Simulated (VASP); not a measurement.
# Zr15SiO32 (a cell with a defect) in VASP: single point with PBE

Aim: the single point of Zr15SiO32 (a cell with a defect) with PBE.

All numbers are computed with VASP 6.6.1; they aren't measurements. Logs are shortened: lines on timing, memory, paths and dates and some standing lists are left out, and cuts for length are marked.

## Step 1: The cell of the first run

The cell holds a defect, 48 atoms: a = 8.964 Å, b = 8.964 Å, c = 8.964 Å, α = 107.78°, β = 110.32°, γ = 110.32°.

## Step 2: Single point, PBE

Input file INCAR:

```
  ALGO = Normal
  EDIFF = 1E-6
  ENCUT = 520
  GGA = PE
  GGA_COMPAT = False
  ISIF = 2
  ISMEAR = 0
  LASPH = True
  LCHARG = True
  LELF = True
  LREAL = Auto
  LVHAR = True
  LWAVE = False
  NBANDS = 218
  NELM = 120
  PREC = Accurate
  SIGMA = 0.01
```

Input file KPOINTS:

```
Automatic mesh
0
Gamma
  2 2 2
  0.5 0.5 0.5
```

Input file POSCAR:

```
Zr15SiO32
1.0
    0.0000000000     -7.2420009861      5.2824378565
   -7.2420009861      0.0000000000     -5.2824378565
    7.2420009861      0.0000000000     -5.2824378565
Si Zr O
1 15 32
Direct
    0.0000000000      0.2500000000      0.7500000000
    0.4721461682      0.4875089766     -0.0124910234
    0.0000000000      0.4846371915      0.5124910234
    0.0000000000      1.0124910234      0.9846371915
    0.5000000000      0.2500000000      0.2500000000
    0.5000000000      0.7500000000      0.7500000000
    0.0000000000      0.7500000000      0.2500000000
    0.5278538318      0.0153628085      0.5153628085
    0.2606228489     -0.0023820667      0.7376288445
    0.7599890888      0.2623711555      0.0229940044
    0.2606228489      0.2376288445      0.4976179333
    0.2400109112      0.7630049156      0.0023820667
    0.7393771511     -0.0229940044      0.2369950844
    0.7599890888      0.5229940044      0.7623711555
    0.2400109112      0.5023820667      0.2630049156
    0.7393771511      0.7369950844      0.4770059956
    0.2342970660      0.9800040225      0.9550830730
    0.7657029340      0.2207860070      0.2457069565
    0.3024660022      0.2362153533      0.7362153533
    0.2163524296      0.6943966587      0.1943966587
    0.6975339978      0.9337493511      0.4337493511
    0.7836475704      0.4780442291      0.9780442291
    0.2342970660      0.4550830730      0.4800040225
    0.7657029340      0.7457069565      0.7207860070
    0.2640645623      0.9679247427      0.4679247427
    0.8012107146      0.2320382528      0.7320382528
    0.2555215857      0.2123515447      0.2371627638
    0.2555215857      0.7371627638      0.7123515447
    0.7444784143      0.9568299590      0.9816411781
    0.7444784143      0.4816411781      0.4568299590
    0.1987892854      0.4308275382      0.9308275382
    0.7359354377      0.7038601804      0.2038601804
    0.0000000000      0.8056033413      0.5219557709
    0.5249209495      0.0449169270      0.7792139930
    0.0000000000      0.0219557709      0.3056033413
    0.0000000000      0.5662506489      0.7637846467
    0.4750790505      0.7542930435      0.0199959775
    0.5249209495      0.2792139930      0.5449169270
    0.0000000000      0.2637846467      0.0662506489
    0.4750790505      0.5199959775      0.2542930435
    0.5248112191      0.2876484553      0.0431700410
    1.0000000000      0.5320752573      0.2961398196
    0.5248112191      0.5431700410      0.7876484553
    0.4751887809      0.0183588219      0.2628372362
    1.0000000000      0.2679617472      0.5691724618
    1.0000000000      0.7961398196      0.0320752573
    0.4751887809      0.7628372362      0.5183588219
    1.0000000000      0.0691724618      0.7679617472
```

Potentials or basis: VASP PAW PBE potentials, release 64 (Si, Zr_sv, O).

On the command line:

```bash
$ cat potpaw_PBE.64/Si/POTCAR potpaw_PBE.64/Zr_sv/POTCAR potpaw_PBE.64/O/POTCAR > POTCAR
$ mpirun -np 1 vasp_std > vasp.out
```

OUTCAR:

```text
EDIFF = 1E-6
   ENCUT = 520
   GGA = PE
   ISIF = 2
   ISMEAR = 0
   LASPH = True
   LREAL = Auto
   NELM = 120
   PREC = Accurate

 ion  position               nearest neighbor table
   1  0.000  0.250  0.750-  26 1.68  31 1.68  45 1.68  48 1.68   3 3.42   4 3.42   2 3.42   8 3.42

   2  0.472  0.488  0.988-  32 2.11  19 2.15  31 2.15  41 2.16  43 2.16  37 2.31  40 2.31  22 2.85
                             1 3.42  13 3.60  16 3.60   5 3.63   6 3.63   9 3.63  11 3.63  12 3.74
   3  0.000  0.485  0.512-  42 2.11  36 2.15  45 2.15  30 2.16  28 2.16  18 2.31  23 2.31  33 2.85
                             1 3.42  10 3.60  15 3.60   6 3.63   5 3.63  12 3.63  14 3.63  11 3.74
   4  0.000  0.012  0.985-  46 2.11  39 2.15  48 2.15  29 2.16  27 2.16  24 2.31  17 2.31  35 2.85
                             1 3.42  12 3.60  14 3.60   5 3.63   6 3.63  15 3.63  10 3.63  16 3.74
   5  0.500  0.250  0.250-  27 2.05  30 2.05  41 2.05  44 2.05  18 2.50  17 2.50  38 2.50  40 2.50
                            10 3.58  11 3.58  12 3.58  16 3.58   2 3.63   8 3.63   3 3.63   4 3.63
   6  0.500  0.750  0.750-  28 2.05  29 2.05  43 2.05  47 2.05  24 2.50  23 2.50  34 2.50  37 2.50
                             9 3.58  15 3.58  13 3.58  14 3.58   2 3.63   8 3.63   4 3.63   3 3.63
   7  0.000  0.750  0.250-  25 2.12  32 2.12  42 2.12  46 2.12  33 2.33  35 2.33  20 2.33  22 2.33
                            12 3.59  14 3.59   9 3.59  10 3.59  11 3.59  16 3.59  13 3.59  15 3.59
   8  0.528  0.015  0.515-  25 2.11  21 2.15  26 2.15  44 2.16  47 2.16  34 2.31  38 2.31  20 2.85
                             1 3.42   9 3.60  11 3.60   5 3.63   6 3.63  13 3.63  16 3.63  10 3.74
   9  0.261  0.998  0.738-  19 2.04  33 2.05  17 2.09  34 2.13  28 2.26  25 2.36  41 2.60  48 2.71
[... 33 lines left out ...]
  35  0.000  0.022  0.306-  11 2.05  13 2.05   7 2.33   4 2.85
  36  0.000  0.566  0.764-  14 2.04  12 2.04   3 2.15
  37  0.475  0.754  0.020-  12 2.09  13 2.13   2 2.31   6 2.50
  38  0.525  0.279  0.545-  14 2.09  11 2.13   8 2.31   5 2.50
  39  0.000  0.264  0.066-  10 2.04  15 2.04   4 2.15
  40  0.475  0.520  0.254-  15 2.09  16 2.13   2 2.31   5 2.50
  41  0.525  0.288  0.043-   5 2.05   2 2.16  10 2.26   9 2.60
  42  0.000  0.532  0.296-   3 2.11   7 2.12  10 2.36  15 2.36
  43  0.525  0.543  0.788-   6 2.05   2 2.16  14 2.26  11 2.60
  44  0.475  0.018  0.263-   5 2.05   8 2.16  12 2.26  13 2.60
  45  0.000  0.268  0.569-   1 1.68   3 2.15  11 2.71  13 2.71
  46  0.000  0.796  0.032-   4 2.11   7 2.12  12 2.36  14 2.36
  47  0.475  0.763  0.518-   6 2.05   8 2.16  15 2.26  16 2.60
  48  0.000  0.069  0.768-   1 1.68   4 2.15   9 2.71  16 2.71

  LATTYP: Found a body centered tetragonal cell.
 ALAT       =    10.2417360133
 C/A-ratio  =     1.0315512623

  Lattice vectors:

 A1 = (   7.2420009861,   0.0000000000,   5.2824378565)
 A2 = (  -7.2420009861,   0.0000000000,   5.2824378565)
 A3 = (   0.0000000000,  -7.2420009861,  -5.2824378565)

Analysis of symmetry for initial positions (statically):
=====================================================================
 Subroutine PRICEL returns:
 Original cell was already a primitive cell.

 Routine SETGRP: Setting up the symmetry group for a
 body centered tetragonal supercell.

 Subroutine GETGRP returns: Found  8 space group operations
 (whereof  2 operations were pure point group operations)
 out of a pool of 16 trial point group operations.

The static configuration has the point symmetry C_1h.
 The point group associated with its full space group is D_2d.

Analysis of symmetry for dynamics (positions and initial velocities):
=====================================================================
 Subroutine PRICEL returns:
 Original cell was already a primitive cell.

 Routine SETGRP: Setting up the symmetry group for a
 body centered tetragonal supercell.

 Subroutine GETGRP returns: Found  8 space group operations
 (whereof  2 operations were pure point group operations)
 out of a pool of 16 trial point group operations.

The dynamic configuration has the point symmetry C_1h.
 The point group associated with its full space group is D_2d.

 Subroutine INISYM returns: Found  8 space group operations
 (whereof  2 operations are pure point group operations),
 and found     1 'primitive' translations

----------------------------------------------------------------------------------------

                                     Primitive cell

  volume of cell :     554.0916

  direct lattice vectors                    reciprocal lattice vectors
     0.000000000 -7.242000986  5.282437856     0.000000000 -0.138083384  0.000000000
    -7.242000986  0.000000000 -5.282437856    -0.069041692 -0.069041692 -0.094653267
     7.242000986  0.000000000 -5.282437856     0.069041692 -0.069041692 -0.094653267
[... 110 lines left out ...]
 Grid dimensions read from file:
 generate k-points for:    2    2    2

 Generating k-lattice:

  Cartesian coordinates                     Fractional coordinates (reciprocal lattice)
     0.000000000 -0.069041692  0.000000000     0.500000000  0.000000000  0.000000000
    -0.034520846 -0.034520846 -0.047326633     0.000000000  0.500000000  0.000000000
     0.034520846 -0.034520846 -0.047326633     0.000000000  0.000000000  0.500000000

  Length of vectors
     0.069041692  0.067994028  0.067994028

  Shift w.r.t. Gamma in fractional coordinates (k-lattice)
     0.500000000  0.500000000  0.500000000

 Subroutine IBZKPT returns following result:
 ===========================================

 Found      3 irreducible k-points:

 Following reciprocal coordinates:
            Coordinates               Weight
  0.250000  0.250000  0.250000      2.000000
 -0.250000  0.250000  0.250000      2.000000
  0.250000 -0.250000  0.250000      4.000000
   k-points           NKPTS =      3   k-points in BZ     NKDIM =      3   number of bands    NBANDS=    218
   number of dos      NEDOS =    301   number of ions     NIONS =     48
   total plane-waves  NPLWV = 343000
   dimension x,y,z NGX =    70 NGY =   70 NGZ =   70
   dimension x,y,z NGXF=   140 NGYF=  140 NGZF=  140
   ions per type =               1  15  32
   NGX,Y,Z   is equivalent  to a cutoff of  12.98, 12.98, 12.98 a.u.
   NGXF,Y,Z  is equivalent  to a cutoff of  25.96, 25.96, 25.96 a.u.
 SYSTEM =  unknown system
   PREC   = accura    normal or accurate (medium, high low for compatibility)
   ISTART =      0    job   : 0-new  1-cont  2-samecut
   ICHARG =      2    charge: 1-file 2-atom 10-const
   ISPIN  =      1    spin polarized calculation?
   LNONCOLLINEAR =      F non collinear calculations
   LSORBIT =      F    spin-orbit coupling
   LASPH  =      T    aspherical Exc in radial PAW
   ENCUT  =  520.0 eV  38.22 Ry    6.18 a.u.  16.67 16.67 16.67*2*pi/ulx,y,z
   NELM   =    120;   NELMIN=  2; NELMDL= -5     # of ELM steps
   EDIFF  = 0.1E-05   stopping-criterion for ELM
   LREAL  =      T    real-space projection
   EDIFFG = 0.1E-04   stopping-criterion for IOM
   NSW    =      0    number of steps for IOM
   IBRION =     -1    ionic relax: 0-MD 1-quasi-New 2-CG
   NFREE  =      0    steps in history (QN), initial steepest desc. (CG)
   ISIF   =      2    stress and relaxation
   ISYM   =      2    0-nonsym 1-usesym 2-fastsym
   POTIM  = 0.5000    time-step for ionic-motion
   TEBEG  =    0.0;   TEEND  =   0.0 temperature during run
   PSTRESS=    0.0 pullay stress
   NELECT =     376.0000    total number of electrons
   NUPDOWN=      -1.0000    fix difference up-down
   EMIN   =  10.00;   EMAX   =-10.00  energy-range for DOS
   EFERMI =   0.00;   METHOD = LEGACY
   ISMEAR =     0;   SIGMA  =   0.01  broadening in eV -4-tet -1-fermi 0-gaus
   EFERMI_NEDOS =   21; number of points for ismear=-14 and -15
   IALGO  =     38    algorithm
   IMIX   =      4    mixing-type and parameters
     AMIX     =   0.40;   BMIX     =  1.00
     AMIX_MAG =   1.60;   BMIX_MAG =  1.00
  volume/ion in A,a.u.               =      11.54        77.90
  Fermi-wavevector in a.u.,A,eV,Ry     =   1.438612  2.718582 28.158668  2.069604
  Thomas-Fermi vector in A             =   2.557559
   LORBIT       =      0    0 simple, 1 ext, 2 COOP (PROOUT), +10 PAW based schemes
   GGA     = PE    functional components
   LHFCALC =     F    Hartree Fock is set to
   AEXX    =    0.0000 exact exchange contribution
   IVDW    =     0    specifies the selected vdW correction
   LEPSILON=     F    determine dielectric tensor
   LRPA    =     F    only Hartree local field effects (RPA)
 non-spin polarized calculation
 Gauss-broadening in eV      SIGMA  =   0.01
  energy-cutoff  :      520.00
  volume of cell :      554.09
 maximum number of plane-waves:     14939
 NGX is ok and might be reduce to    70
   NGX = 33   NGY = 33   NGZ = 33

 number of electron     376.0000012 magnetization

 Free energy of the ion-electron system (eV)
  ---------------------------------------------------
  ext. energy  EPLUGINS =         0.00000000
  ---------------------------------------------------
  free energy    TOTEN  =      -453.02522572 eV

  energy without entropy =     -453.02522572  energy(sigma->0) =     -453.02522572

 E-fermi :   6.0339     XC(G=0): -11.4187

 val. band max:        5.8621802549   @ k =   0.2500  -0.2500   0.2500
 cond. band min:       9.9622870550   @ k =   0.2500  -0.2500   0.2500
 fundamental gap:      4.1001068001
 Fermi energy:         6.0339097113

 k-point     1 :       0.2500    0.2500    0.2500
  band No.  band energies     occupation
      1     -41.8335      2.00000
      2     -41.8335      2.00000
      3     -41.8334      2.00000
      4     -41.8333      2.00000
      5     -41.6514      2.00000
      6     -41.6508      2.00000
[... 598 lines left out ...]
    199      10.6308      0.00000
    200      10.6415      0.00000
 [bands above 200 left out]

------------------------ aborting loop because EDIFF is reached ----------------------------------------

  FORCE on cell =-STRESS in cart. coord.  units (eV):
  Direction    XX          YY          ZZ          XY          YZ          ZX
  --------------------------------------------------------------------------------------
  -------------------------------------------------------------------------------------
  Total       -4.6253897     -4.6253897      4.8266263      0.0000000      0.0000000     -0.0000000
  in kB      -13.3744941    -13.3744941     13.9563774      0.0000000      0.0000000     -0.0000000
  external PRESSURE =      -4.2642036 kB  Pullay stress =       0.0000000 kB

 VOLUME and BASIS-vectors are now :
 -----------------------------------------------------------------------------
  energy-cutoff  :      520.00
  volume of cell :      554.09
      direct lattice vectors                 reciprocal lattice vectors
     0.000000000 -7.242000986  5.282437856     0.000000000 -0.138083384  0.000000000
    -7.242000986  0.000000000 -5.282437856    -0.069041692 -0.069041692 -0.094653267
     7.242000986  0.000000000 -5.282437856     0.069041692 -0.069041692 -0.094653267

 POSITION                                       TOTAL-FORCE (eV/Angst)
 -----------------------------------------------------------------------------------
      3.62100      0.00000     -5.28244        -0.000000     -0.000000     -0.000000
      3.62100     -3.41928     -5.29761         0.000000      0.004913     -0.001959
      0.20172      0.00000     -5.26727         0.004913     -0.000000      0.001959
      7.04028      0.00000     -5.26727        -0.004913     -0.000000      0.001959
      0.00000     -3.62100      0.00000         0.000000     -0.000000     -0.000000
      0.00000     -3.62100     -5.28244         0.000000     -0.000000     -0.000000
[... 40 lines left out ...]
     -1.77051     -3.44132     -4.25768        -0.012066     -0.001713      0.018289
      5.06063      0.00000     -4.42211         0.026443     -0.000000      0.022248
 -----------------------------------------------------------------------------------
    total drift:                                0.000001      0.000010      0.000005

  FREE ENERGIE OF THE ION-ELECTRON SYSTEM (eV)
  ---------------------------------------------------
  free  energy   TOTEN  =      -453.0252257208 eV

  energy  without entropy=     -453.0252257208  energy(sigma->0) =     -453.02522572
```

Run time: 25 min. Hardware: 1 thread of Intel Xeon Platinum 8259CL at 2.50GHz (Skylake/Cascade Lake), shared host; peak memory 0.84 GiB.

What came out:

```yaml
Free_energy: -453.0252 eV
Pressure: -0.4 GPa
Largest_force: 0.035 eV/Å
Band_gap_on_the_k_mesh: 4.10 eV
```

Forces in eV/Å, atoms in the order of the input:
```
Si   0.000  0.000  0.000
Zr   0.000  0.005 -0.002
Zr   0.005  0.000  0.002
Zr  -0.005  0.000  0.002
Zr   0.000  0.000  0.000
Zr   0.000  0.000  0.000
Zr   0.000  0.000  0.000
Zr   0.000 -0.005 -0.002
Zr   0.012 -0.004 -0.005
Zr   0.004  0.012  0.005
Zr  -0.012 -0.004 -0.005
Zr  -0.004 -0.012  0.005
Zr  -0.012  0.004 -0.005
Zr  -0.004  0.012  0.005
Zr   0.004 -0.012  0.005
Zr   0.012  0.004 -0.005
O    0.001 -0.004 -0.016
O   -0.001  0.004 -0.016
O    0.000 -0.003 -0.021
O    0.000  0.000 -0.017
O    0.000  0.003 -0.021
O    0.000  0.000 -0.017
O   -0.001 -0.004 -0.016
O    0.001  0.004 -0.016
O    0.000 -0.004 -0.010
O    0.000  0.026 -0.022
O   -0.002  0.012 -0.018
O    0.002  0.012 -0.018
O   -0.002 -0.012 -0.018
O    0.002 -0.012 -0.018
O    0.000 -0.026 -0.022
O    0.000  0.004 -0.010
O    0.000  0.000  0.017
O    0.004  0.001  0.016
O    0.000  0.000  0.017
O   -0.003  0.000  0.021
O   -0.004 -0.001  0.016
O   -0.004  0.001  0.016
O    0.003  0.000  0.021
O    0.004 -0.001  0.016
O   -0.012  0.002  0.018
O    0.004  0.000  0.010
O    0.012  0.002  0.018
O    0.012 -0.002  0.018
O   -0.026  0.000  0.022
O   -0.004  0.000  0.010
O   -0.012 -0.002  0.018
O    0.026  0.000  0.022
```

Stress tensor (GPa, compression positive):
```
-1.34  0.00  0.00
 0.00 -1.34  0.00
 0.00  0.00  1.40
```
